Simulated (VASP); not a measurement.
# Al15CN16 (a cell with a defect) in VASP: notebook, part 2 of 2

VASP 6.6.1. Earlier steps stand in the parts before.

### 3 Single point, PBE

The input, INCAR:

```
  PREC = Accurate
  ENCUT = 520
  EDIFF = 1E-6
  ISMEAR = -1
  SIGMA = 0.01
  LREAL = Auto
  LASPH = True
  NELM = 120
  ALGO = Normal
  ISIF = 2
  LWAVE = False
  LCHARG = True
  GGA = PE
  LELF = True
  LVHAR = True
  NELECT = 128.0
  NBANDS = 86
  GGA_COMPAT = False
```

The input, KPOINTS:

```
regular mesh
0
Gamma
  1 1 1
```

The input, POSCAR:

```
Al15CN16
1.0
    6.2595139128      0.0000000578      0.0000000000
   -3.1297570064      5.4208980350      0.0000000000
    0.0000000000      0.0000000000     10.0348065929
Al C N
15 1 16
Direct
    0.3287297511      0.1708089525      0.2519113292
    0.3334294814      0.1656488931      0.7432832052
    0.1666181571      0.3332582714      0.9972774184
    0.3292526293      0.6571013496      0.2517106090
    0.1543061011      0.8263357720      0.5023214756
    0.3339888333      0.6669330628      0.7429666861
    0.1689936918      0.8342082043      0.9992944382
    0.8434867062      0.1709970808      0.2516427672
    0.6729881944      0.3454347512      0.5023838549
    0.8320446343      0.1651781222      0.7432570977
    0.6653758609      0.3305272586      0.9994484694
    0.8334953178      0.6662818058      0.2481057774
    0.6711723973      0.8276196407      0.5024661056
    0.8333180037      0.6659193744      0.7538046532
    0.6655166932      0.8340821525      0.9992439172
    0.1656745896      0.3308131422      0.5059245199
    0.3078262277      0.1905746848      0.4488986009
    0.1683679241      0.3321522281      0.1855518679
    0.3308788422      0.1687766944      0.9345171246
    0.1671716774      0.3312072363      0.6584384145
    0.3061460896      0.6199694313      0.4484579544
    0.1725340284      0.8340718010      0.1944080676
    0.3309083328      0.6650155905      0.9339283347
    0.1652498898      0.8303507713      0.6888042656
    0.8825992088      0.1956048312      0.4487164696
    0.6657413565      0.3270961880      0.1946969369
    0.8346252305      0.1686851863      0.9340900495
    0.6685701040      0.3338277304      0.6887338902
    0.8313489195      0.6681029083      0.4377046180
    0.6663160784      0.8340030873      0.1934110388
    0.8321507660      0.6672037782      0.9431166643
    0.6692127767      0.8304621020      0.6886356391
```

Potentials or basis: VASP PAW PBE potentials, release 64 (Al, C, N).

Started as:

```
$ cat potpaw_PBE.64/Al/POTCAR potpaw_PBE.64/C/POTCAR potpaw_PBE.64/N/POTCAR > POTCAR
$ mpirun -np 1 vasp_gam > vasp.out
```

It took 78 s on 1 thread of Intel Xeon 8481C, shared host; peak memory 0.41 GiB.

Results (log left out):

| Item | Value |
| --- | --- |
| Free energy | -234.4733 eV |
| Largest force | 0.739 eV/Å |

Forces on the atoms (eV/Å):
```
Al   0.038 -0.019 -0.449
Al   0.180 -0.110 -0.361
Al  -0.104  0.059 -0.285
Al   0.084 -0.179 -0.434
Al  -0.275 -0.098 -0.346
Al   0.067  0.036 -0.321
Al  -0.099  0.056 -0.436
Al   0.198  0.022 -0.438
Al  -0.029  0.289 -0.338
Al   0.007 -0.068 -0.338
Al  -0.102  0.058 -0.440
Al   0.131 -0.072 -0.367
Al   0.108 -0.041 -0.377
Al   0.129 -0.073 -0.482
Al  -0.118  0.068 -0.467
C   -0.168  0.160 -0.288
N   -0.037 -0.005  0.605
N   -0.177  0.096  0.086
N    0.169 -0.102  0.300
N   -0.083  0.045 -0.604
N    0.323 -0.022  0.585
N   -0.166  0.104  0.495
N    0.168 -0.083  0.384
N   -0.156  0.116  0.440
N    0.212 -0.323  0.630
N   -0.175  0.084  0.500
N    0.154 -0.097  0.389
N   -0.181  0.083  0.446
N    0.157 -0.103  0.159
N   -0.208  0.122  0.588
N    0.169 -0.097  0.689
N   -0.218  0.093  0.477
```

Levels at points of the mesh, in eV from the Fermi level:
| k point | band 62 | band 63 | band 64 | band 65 | band 66 | band 67 |
| --- | --- | --- | --- | --- | --- | --- |
| (0.00, 0.00, 0.00) | -0.27 | -0.25 | -0.24 | 1.89 | 3.83 | 4.54 |

Caveat: the k points lie up to 1.16 Å⁻¹ apart, too coarse for converged energies, forces and pressures; the cell carries a net charge on a neutralising background, which shifts energy and pressure; the cell is charged against a uniform background, so pressure and absolute levels hang on convention.

### 4 Single point, PBE

The input, INCAR:

```
SYSTEM = Al15CN16
PREC = Accurate ; ENCUT = 520
EDIFF = 1E-6 ; ISMEAR = -1
SIGMA = 0.01 ; LREAL = Auto
LASPH = .TRUE. ; NELM = 120
ALGO = Normal ; ISIF = 2
LWAVE = .FALSE. ; LCHARG = .FALSE.
GGA = PE ; NBANDS = 86
NELECT = 128.0 ; GGA_COMPAT = .FALSE.
```

The input, KPOINTS:

```
Automatic mesh
0
Gamma
  2 2 2
  0.5 0.5 0.5
```

POSCAR is that of step 3.

Started as:

```
$ cat potpaw_PBE.64/Al/POTCAR potpaw_PBE.64/C/POTCAR potpaw_PBE.64/N/POTCAR > POTCAR
$ mpirun -np 1 vasp_std > vasp.out
```

It took 20 min on 1 thread of Oxide Virtual Turin-like, shared host; peak memory 0.51 GiB.

Results (log left out):

| Quantity | Value |
| --- | --- |
| Free energy | -244.4837 eV |
| Largest force | 0.409 eV/Å |

Forces on the atoms (eV/Å):
```
Al   0.109 -0.063 -0.095
Al   0.118 -0.074 -0.093
Al  -0.113  0.064 -0.061
Al   0.098 -0.087 -0.088
Al  -0.119 -0.002 -0.069
Al   0.076 -0.038 -0.062
Al  -0.103  0.051 -0.079
Al   0.127 -0.036 -0.085
Al  -0.053  0.098 -0.068
Al   0.070 -0.037 -0.071
Al  -0.099  0.064 -0.083
Al   0.131 -0.071 -0.073
Al  -0.076  0.062 -0.118
Al   0.130 -0.076 -0.105
Al  -0.120  0.069 -0.120
C   -0.119  0.112 -0.077
N   -0.016  0.030  0.107
N   -0.167  0.090  0.024
N    0.153 -0.092  0.012
N   -0.095  0.063 -0.116
N    0.326  0.001  0.139
N   -0.179  0.091  0.071
N    0.164 -0.094  0.114
N   -0.169  0.113  0.087
N    0.155 -0.352  0.140
N   -0.169  0.107  0.071
N    0.160 -0.089  0.115
N   -0.172  0.095  0.097
N    0.169 -0.095  0.017
N   -0.192  0.109  0.192
N    0.167 -0.094  0.150
N   -0.192  0.082  0.125
```

Levels at points of the mesh, in eV from the Fermi level:
```tsv
k point	band 62	band 63	band 64	band 65	band 66	band 67
(0.25, 0.25, 0.25)	-0.74	-0.63	-0.46	3.46	4.94	5.30
```

Caveat: the k points lie up to 0.58 Å⁻¹ apart; the cell carries a net charge on a neutralising background, which shifts energy and pressure; the cell is charged against a uniform background, so pressure and absolute levels hang on convention.

### 5 Relaxation of the atoms, PBE

The input, INCAR:

```
PREC = Accurate
ENCUT = 520
EDIFF = 1E-7
ISMEAR = 0
SIGMA = 0.01
LREAL = Auto
LASPH = T
NELM = 120
ALGO = Normal
ISIF = 2
LWAVE = F
LCHARG = F
GGA = PE
IBRION = 2
NSW = 100
EDIFFG = -0.03
NELECT = 130.0
GGA_COMPAT = F
NELMIN = 4
```

The input, KPOINTS:

```
Automatic mesh
0
Gamma
  1 1 1
  0.25 0.25 0.25
```

The input, POSCAR:

```
Al15CN16
1.0
    6.2595139100      0.0000000600      0.0000000000
   -3.1297570100      5.4208980300      0.0000000000
    0.0000000000      0.0000000000     10.0348065900
Al C N
15 1 16
Direct
    0.3333333300      0.1666666700      0.2496176900
    0.3333333300      0.1666666700      0.7496176900
    0.1666666700      0.3333333300      0.9996176900
    0.3333333300      0.6666666700      0.2496176900
    0.1666666700      0.8333333300      0.4996176900
    0.3333333300      0.6666666700      0.7496176900
    0.1666666700      0.8333333300      0.9996176900
    0.8333333300      0.1666666700      0.2496176900
    0.6666666700      0.3333333300      0.4996176900
    0.8333333300      0.1666666700      0.7496176900
    0.6666666700      0.3333333300      0.9996176900
    0.8333333300      0.6666666700      0.2496176900
    0.6666666700      0.8333333300      0.4996176900
    0.8333333300      0.6666666700      0.7496176900
    0.6666666700      0.8333333300      0.9996176900
    0.1666666700      0.3333333300      0.4996176900
    0.3333333300      0.1666666700      0.4403823100
    0.1666666700      0.3333333300      0.1903823100
    0.3333333300      0.1666666700      0.9403823100
    0.1666666700      0.3333333300      0.6903823100
    0.3333333300      0.6666666700      0.4403823100
    0.1666666700      0.8333333300      0.1903823100
    0.3333333300      0.6666666700      0.9403823100
    0.1666666700      0.8333333300      0.6903823100
    0.8333333300      0.1666666700      0.4403823100
    0.6666666700      0.3333333300      0.1903823100
    0.8333333300      0.1666666700      0.9403823100
    0.6666666700      0.3333333300      0.6903823100
    0.8333333300      0.6666666700      0.4403823100
    0.6666666700      0.8333333300      0.1903823100
    0.8333333300      0.6666666700      0.9403823100
    0.6666666700      0.8333333300      0.6903823100
```

Started as:

```
$ cat potpaw_PBE.64/Al/POTCAR potpaw_PBE.64/C/POTCAR potpaw_PBE.64/N/POTCAR > POTCAR
$ mpirun -np 1 vasp_std > vasp.out
```

Wall time 41 min (1 thread of Oxide Virtual Turin-like, shared host); peak memory 0.45 GiB.

Results (log left out):

- Free energy: -228.8090 eV
- Energy gained by relaxing: 16.4 meV/atom
- Ionic steps: 30
- Largest force after relaxing: 0.024 eV/Å

Forces on the atoms (eV/Å):
```
Al   0.000  0.000 -0.011
Al   0.001 -0.001  0.024
Al   0.000  0.000  0.013
Al   0.000  0.000 -0.011
Al  -0.003 -0.002 -0.004
Al   0.000  0.002  0.024
Al  -0.003 -0.002 -0.002
Al   0.000  0.000 -0.011
Al   0.000  0.003 -0.004
Al  -0.001 -0.001  0.024
Al   0.000  0.003 -0.002
Al   0.000  0.000 -0.014
Al   0.003 -0.002 -0.004
Al   0.000  0.000 -0.010
Al   0.003 -0.002 -0.002
C    0.000  0.000 -0.010
N   -0.010  0.006 -0.010
N    0.000  0.000 -0.006
N    0.002 -0.001  0.013
N    0.000  0.000  0.009
N    0.000 -0.011 -0.010
N    0.003  0.002 -0.006
N    0.000  0.002  0.013
N    0.004  0.002  0.004
N    0.010  0.006 -0.010
N    0.000 -0.003 -0.006
N   -0.002 -0.001  0.013
N    0.000 -0.005  0.004
N    0.000  0.000 -0.011
N   -0.003  0.002 -0.006
N    0.000  0.000  0.004
N   -0.004  0.002  0.004
```

Step by step:
| step | energy change (eV) | largest force (eV/Å) | pressure (GPa) |
| --- | --- | --- | --- |
| 1 | 0.0000 | 1.3093 | 4.23 |
| 2 | -0.1201 | 1.1309 | 4.95 |
| 3 | -0.2042 | 0.7354 | 4.59 |
| 4 | -0.2642 | 0.4486 | 4.86 |
| 5 | -0.2701 | 0.3214 | 4.97 |
| 6 | -0.2887 | 0.2724 | 5.02 |
| 7 | -0.2887 | 0.2712 | 5.02 |
| 8 | -0.3017 | 0.2339 | 5.02 |
| 9 | -0.3147 | 0.3382 | 5.03 |
| 10 | -0.3183 | 0.3413 | 5.02 |
| 11 | -0.3286 | 0.3512 | 5.00 |
| 12 | -0.3471 | 0.3690 | 4.95 |
| 13 | -0.3755 | 0.4107 | 4.80 |
| 14 | -0.3927 | 0.4920 | 4.41 |
| 15 | -0.4195 | 0.4082 | 4.28 |
| 16 | -0.4332 | 0.3814 | 4.15 |
| 17 | -0.4568 | 0.3535 | 4.12 |
| 18 | -0.4921 | 0.3037 | 4.04 |
| 19 | -0.4927 | 0.3228 | 4.03 |
| 20 | -0.5122 | 0.1474 | 3.95 |
| 21 | -0.5151 | 0.1338 | 3.90 |
| 22 | -0.5186 | 0.1195 | 3.86 |
| 23 | -0.5198 | 0.1274 | 3.83 |
| 24 | -0.5214 | 0.1144 | 3.81 |
| 25 | -0.5223 | 0.1172 | 3.78 |
| 26 | -0.5225 | 0.0898 | 3.78 |
| 27 | -0.5237 | 0.0628 | 3.77 |
| 28 | -0.5242 | 0.0370 | 3.75 |
| 29 | -0.5242 | 0.0356 | 3.74 |
| 30 | -0.5246 | 0.0239 | 3.73 |

Final structure:
```xyz
32
Lattice="6.2595 0.0000 0.0000 -3.1298 5.4209 0.0000 0.0000 0.0000 10.0348" Properties=species:S:1:pos:R:3 pbc="T T T"
Al    1.5212    0.9287    2.4404
Al    1.5727    0.8990    7.5603
Al    0.0000    1.8070    9.7337
Al    0.0000    3.5636    2.4404
Al   -1.5736    4.5124    4.9900
Al    0.0000    3.6230    7.5603
Al   -1.5591    4.5208    0.0308
Al    4.7383    0.9287    2.4404
Al    3.1298    1.8170    4.9900
Al    4.6868    0.8990    7.5603
Al    3.1298    1.8003    0.0308
Al    3.1298    3.6139    2.5186
Al    1.5736    4.5124    4.9900
Al    3.1298    3.6139    7.5149
Al    1.5591    4.5208    0.0308
C     0.0000    1.8070    4.9769
N     1.4667    0.9602    4.3461
N     0.0000    1.8070    1.7660
N     1.6390    0.8607    9.4841
N     0.0000    1.8070    7.5845
N     0.0000    3.5006    4.3461
N    -1.5753    4.5114    1.9254
N     0.0000    3.6996    9.4841
N    -1.5594    4.5206    6.8975
N     4.7928    0.9602    4.3461
N     3.1298    1.8190    1.9254
N     4.6205    0.8607    9.4841
N     3.1298    1.8006    6.8975
N     3.1298    3.6139    4.4118
N     1.5753    4.5114    1.9254
N     3.1298    3.6139    9.4284
N     1.5594    4.5206    6.8975
```

Levels at points of the mesh, in eV from the Fermi level:
```
           k point  band 61  band 62  band 63  band 64  band 65  band 66  band 67  band 68  band 69  band 70
(0.25, 0.25, 0.25)    -3.03    -2.88    -2.83    -2.15    -0.07     1.73     2.70     3.01     3.47     3.60
```

Caveat: the k points lie up to 1.16 Å⁻¹ apart, too coarse for converged energies, forces and pressures; the cell carries a net charge on a neutralising background, which shifts energy and pressure; the cell is charged against a uniform background, so pressure and absolute levels hang on convention.
